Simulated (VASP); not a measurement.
The system is OCH4, in a box.

```
CELL_PARAMETERS angstrom
12.77228 0.00000 0.00000
0.00000 13.27228 0.00000
0.00000 0.00000 13.77228
ATOMIC_POSITIONS crystal
O 0.58557 0.49619 0.48061
C 0.47516 0.49993 0.49597
H 0.61886 0.53577 0.53104
H 0.45224 0.46710 0.56642
H 0.43920 0.45504 0.43805
H 0.44414 0.57734 0.49137
```

Base run:

* Program: VASP 6.6.1
* Functional: PBEsol
* Potentials or basis: VASP PAW PBE potentials, release 64 (O, C, H)
* Cutoff: 520 eV
* k mesh: 1 × 1 × 1
* Occupations: gaussian, width 0.005 eV
* Spin: no spin polarisation

Its results: gap between the frontier levels 5.59 eV; largest force 0.264 eV/Å.

Question: The run is repeated on the same cell with these changes: functional from PBEsol to revPBE; dispersion from none to D3(BJ). What comes out?

Answer: Gap between the frontier levels 5.49 eV; largest force 0.301 eV/Å.

Several settings changed at once.

Caveats: the PAW data sets were made with another functional, which shifts forces and pressure a little.

Wall-clock times with 6 atoms in the input: PBEsol single point, 4 min on one MPI rank of Intel Xeon 8481C; revPBE+D3(BJ) single point, 6.3 min on one MPI rank of Intel Xeon (Emerald Rapids). The times give a sense of scale, and aren't a controlled comparison. The hosts were shared with other jobs, which can slow a run.
